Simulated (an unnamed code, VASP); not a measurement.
**GaN in VASP and in the unnamed code**

POSCAR

```
GaN
1.0
   -3.1799996605      0.0000000000      0.0000000000
   -1.5899998302     -2.7539604900      0.0000000000
   -3.5774996180     -2.0654703675     10.3320000000
Ga N
4 4
Direct
   -0.3463541667     -0.3463541667      0.9062500000
    0.0286458333      0.0286458333      0.4062500000
    0.5494791667      0.5494791667      0.1562500000
    0.1744791667      0.1744791667      0.6562500000
    0.2630208333      0.2630208333      0.0937500000
   -0.1119791667     -0.1119791667      0.5937500000
    0.4088541667      0.4088541667      0.3437500000
    0.0338541667      0.0338541667      0.8437500000
```

INCAR.step1

```
SYSTEM = GaN
PREC = Accurate
ENCUT = 520
ISMEAR = 0
SIGMA = 0.05
LREAL = .FALSE.
LASPH = .TRUE.
NELM = 100
NBANDS = 46
GGA = PE
ALGO = Normal
EDIFF = 1E-4
LWAVE = .TRUE.
LCHARG = .FALSE.
```

File INCAR.step2:

```
SYSTEM = GaN
PREC = Accurate
ENCUT = 520
EDIFF = 1E-6
ISMEAR = 0
SIGMA = 0.05
LREAL = .FALSE.
LASPH = .TRUE.
NELM = 100
ALGO = Normal
ISIF = 2
LWAVE = .FALSE.
LCHARG = .TRUE.
METAGGA = R2SCAN
LMIXTAU = .TRUE.
LELF = .TRUE.
LVHAR = .TRUE.
NBANDS = 46
ISTART = 1
```

Contents of KPOINTS:

```
regular mesh
0
G
  10 10 3
  0 0 0
```

Input for the unnamed code:

```yaml
crystal:
  lattice:
    - [-3.1799996605, 0.0, 0.0]
    - [-1.5899998302, -2.75396049, 0.0]
    - [-3.577499618, -2.0654703675, 10.332]
  atoms:
    - { symbol: Ga, position: [-0.3463541667, -0.3463541667, 0.90625] }
    - { symbol: Ga, position: [0.0286458333, 0.0286458333, 0.40625] }
    - { symbol: Ga, position: [0.5494791667, 0.5494791667, 0.15625] }
    - { symbol: Ga, position: [0.1744791667, 0.1744791667, 0.65625] }
    - { symbol: "N", position: [0.2630208333, 0.2630208333, 0.09375] }
    - { symbol: "N", position: [-0.1119791667, -0.1119791667, 0.59375] }
    - { symbol: "N", position: [0.4088541667, 0.4088541667, 0.34375] }
    - { symbol: "N", position: [0.0338541667, 0.0338541667, 0.84375] }
basis:
  ecutwfc: 500
kpoints:
  mp_grid: { grid: [10, 10, 3] }
hamiltonian:
  xc: r2scan
scf:
  occupations: { method: gaussian, width: 0.05 }
output:
  forces: true
  stress: true
  eigenvalues: true
```

Alike in both runs: task single point; functional r2SCAN; k mesh 10 × 10 × 3; occupations gaussian, width 0.05 eV; no spin polarisation.

|  | VASP | unnamed code |
| --- | --- | --- |
| version | VASP 6.6.1 | unnamed code |
| potentials or method | VASP PAW PBE potentials, release 64 (Ga_d, N), cutoff 520 eV | scalar-relativistic, plane waves, PAW |
| valence electrons in the cell | 72 | 72 |

|  | VASP | unnamed code | unnamed code less VASP |
| --- | --- | --- | --- |
| gap on the k mesh at the Fermi level (eV) | 1.75 | 1.75 | +0.007 |
| least direct gap on the mesh (eV) | 1.75 | 1.75 | +0.007 |
| pressure (GPa) | 0.5 | -0.5 | -1.00 |
| traceless stress, the component that is largest in VASP (GPa) | 4.59 | 4.78 | +0.188 |
| rms of the force components (eV/Å) | 0.351 | 0.347 | -0.0033 |

VASP's potentials were made for PBE, not for r2SCAN. Atom by atom the forces differ by 0.014 eV/Å (rms over components).

Time and hardware:

- unnamed code: 40 s of wall time on 2 threads of a virtual AMD Turin (Zen 5), started by `dft run input.yaml --threads 2 --pin off --max-ram 5120MiB --backend cpu --events-out ev --progress --plain --runs-dir out`.

Each run was timed once on a host shared with other jobs, which can slow it. A run may also have computed things that aren't shown. The unnamed code was a development build.
